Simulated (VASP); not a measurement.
A run of VASP 6.6.1 is set up as follows.

File INCAR:

```
  PREC = Accurate
  ENCUT = 520
  EDIFF = 1E-6
  ISMEAR = 0
  SIGMA = 0.03
  LREAL = False
  LASPH = True
  NELM = 120
  ALGO = Normal
  ISIF = 2
  LWAVE = False
  LCHARG = False
  LDIPOL = True
  IDIPOL = 3
  DIPOL = 0.5 0.5 0.500
  GGA = PS
  NBANDS = 64
  GGA_COMPAT = False
  NELMDL = -8
```

File KPOINTS:

```
Automatic mesh
0
Gamma
  6 6 1
```

POSCAR

```
Sr2Zr3O8
1.0
    4.1298993627      0.0000000000      0.0000000000
    0.0000000000      4.1298993627      0.0000000000
    0.0000000000      0.0000000000     22.2597987255
Zr O Sr
3 8 2
Direct
    0.5000000000      0.5000000000      0.3195614669
    0.5000000000      0.5000000000      0.5000000011
    0.5000000000      0.5000000000      0.6804385317
    0.0000000000      0.5000000000      0.3200948630
    0.5000000000      0.0000000000      0.3200948630
    0.5000000000      0.5000000000      0.4069633362
    0.0000000000      0.5000000000      0.4999999999
    0.5000000000      0.0000000000      0.4999999999
    0.5000000000      0.5000000000      0.5930366625
    0.0000000000      0.5000000000      0.6799051346
    0.5000000000      0.0000000000      0.6799051346
    0.0000000000      0.0000000000      0.4017488699
    0.0000000000      0.0000000000      0.5982511368
```

Potentials or basis: VASP PAW PBE potentials, release 64 (Zr_sv, O, Sr_sv).

Command:

```bash
$ cat potpaw_PBE.64/Zr_sv/POTCAR potpaw_PBE.64/O/POTCAR potpaw_PBE.64/Sr_sv/POTCAR > POTCAR
$ mpirun -np 1 vasp_std > vasp.out
```

Q: Estimate the largest force.

A: 0.089 eV/Å.

Q: Estimate the band gap on the k mesh.

A: 2.98 eV (least direct gap 3.46 eV).

Forces on the atoms (eV/Å):
```
Zr   0.000  0.000 -0.089
Zr   0.000  0.000  0.000
Zr   0.000  0.000  0.089
O    0.000  0.000 -0.018
O    0.000  0.000 -0.018
O    0.000  0.000  0.050
O    0.000  0.000  0.000
O    0.000  0.000  0.000
O    0.000  0.000 -0.050
O    0.000  0.000  0.018
O    0.000  0.000  0.018
Sr   0.000  0.000  0.027
Sr   0.000  0.000 -0.027
```

Caveat: the PAW data sets were made with another functional, which shifts forces and pressure a little.

The PBEsol single point behind this (13 atoms in its input) took 12 min of wall time on one MPI rank of virtual AMD Turin. The host was shared with other jobs.
